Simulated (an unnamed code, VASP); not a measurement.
# Two plane-wave programs on C

```
CELL_PARAMETERS angstrom
0.00000 1.86721 3.40776
1.23637 0.00000 3.40776
1.23637 1.86721 0.00000
ATOMIC_POSITIONS crystal
C 0.16670 0.83330 0.16670
C 0.83330 0.16670 0.83330
```

Change from the starting cell: volume 7.867 Å^3 an atom, stretch along b over the lengths across it, relative to the relaxed cell 0.8724.

Alike in both runs: task single point; functional PBE; dispersion D3(BJ); k mesh 18 × 18 × 18; occupations gaussian, width 0.03 eV; no spin polarisation.

|  | VASP | unnamed code |
| --- | --- | --- |
| version | VASP 6.6.1 | unnamed code |
| potentials or method | VASP PAW PBE potentials, release 64 (C) | scalar-relativistic, plane waves, PAW |
| plane-wave cutoff (eV) | 520 | 520 |
| valence electrons in the cell | 8 | 8 |

```tsv
	VASP	unnamed code	unnamed code less VASP
gap on the k mesh at the Fermi level (eV)	0.04	0.05	+0.009
least direct gap on the mesh (eV)	0.12	0.13	+0.007
rms of the force components (eV/Å)	3.008	2.983	-0.0247
```

Atom by atom the forces differ by 0.025 eV/Å (rms over components).

How long it took:

- unnamed code: 4.5 s of wall time on 1 thread of an AMD EPYC 9R45 (Zen 5), started by `dft run input.yaml --threads 1 --pin off --max-ram 2048MiB --backend cpu --events-out ev --progress --plain --runs-dir out`.

Each time is that of a single run on a host shared with other jobs, which can slow it. A time includes anything else that the run computed. The unnamed code was a development build.
